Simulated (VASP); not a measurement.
Set up this calculation in VASP 6.6.1, as the native input.

| Quantity | Value |
| --- | --- |
| Task | single point |
| Functional | PBE |
| Potentials or basis | VASP PAW PBE potentials, release 64 (Mg, B) |
| Cutoff | 600 eV |
| k mesh | 21 × 21 × 16 |
| Occupations | gaussian, width 0.1 eV |
| Spin | no spin polarisation |
| Dipole correction | no |
| Further INCAR settings | ALGO = Normal; EDIFF = 1e-06; NBANDS = 11 |

The structure of MgB2 lies in POSCAR:

```
MgB2
1.0
    3.0850000000      0.0000000000      0.0000000000
   -1.5425000000      2.6716883707      0.0000000000
    0.0000000000      0.0000000000      3.5230000000
Mg B
1 2
Direct
    0.0000000000      0.0000000000      0.0000000000
    0.3333333333      0.6666666667      0.5000000000
    0.6666666667      0.3333333333      0.5000000000
```

These files were run (other wordings do the same):

INCAR

```
ALGO = Normal
EDIFF = 1E-6
ENCUT = 600
GGA = PE
GGA_COMPAT = F
ISIF = 2
ISMEAR = 0
LASPH = T
LCHARG = F
LREAL = F
LWAVE = F
NBANDS = 11
NELM = 120
PREC = Accurate
SIGMA = 0.1
```

KPOINTS

```
k-points
0
Gamma
  21 21 16
```

Potentials or basis: VASP PAW PBE potentials, release 64 (Mg, B).

The run is started by

```sh
$ cat potpaw_PBE.64/Mg/POTCAR potpaw_PBE.64/B/POTCAR > POTCAR
$ mpirun -np 1 vasp_std > vasp.out
```

Results of the run:

| Property | Result |
| --- | --- |
| Pressure | -1.3 GPa |
| Band gap on the k mesh | zero (bands 4 and 5 overlap by 3.80 eV) |

It took 2.4 min on 1 thread of Intel Xeon 8481C, on a shared host, peak memory 0.31 GiB.
